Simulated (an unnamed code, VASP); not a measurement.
Two plane-wave programs on ZnSe

```
Zn Se
1.0
     4.06540    0.00000    0.00000
    -2.03270    3.52074    0.00000
     0.00000    0.00000   18.01250
Zn Se
2 2
Direct
  0.33333 0.66667 0.26405
  0.66667 0.33333 0.50867
  0.66667 0.33333 0.24983
  0.33333 0.66667 0.49445
```

Alike in both runs: task single point; functional PBE; dispersion D3(BJ); k mesh 9 × 9 × 1; occupations gaussian, width 0.05 eV; no spin polarisation.

|  | VASP | unnamed code |
| --- | --- | --- |
| version | VASP 6.6.1 | unnamed code |
| potentials or method | VASP PAW PBE potentials, release 64 (Zn, Se), cutoff 400 eV | scalar-relativistic, plane waves, PAW |
| valence electrons in the cell | 36 | 56 |

The unnamed code gave:

```
gap on the k mesh at the Fermi level (eV) : 1.26
least direct gap on the mesh (eV)         : 1.26
rms of the force components (eV/Å)        : 0.046
```

Problem. Which values does VASP return?

Solution. gap on the k mesh at the Fermi level (eV): 1.26; least direct gap on the mesh (eV): 1.26; rms of the force components (eV/Å): 0.047.

VASP's potentials hold 36 valence electrons a cell and the unnamed code's 56, so a difference there can come from the potentials and not from the codes.

Cost of the runs:

|  | VASP | unnamed code |
| --- | --- | --- |
| wall time | not given | 12 s |
| run on | 1 core | 1 thread |
| processor | Intel Xeon Platinum 8559C (Emerald Rapids) | Arm Neoverse V2 |
| launch command | `mpirun -np 1 vasp_std > vasp.out` | `dft run input.yaml --threads 1 --pin off --max-ram 3072MiB --backend cpu --events-out ev --progress --plain --runs-dir out` |

Each run was timed once on a host shared with other jobs, which can slow it. A time includes anything else that the run computed. The unnamed code was a development build. These times show the scale of the cost.
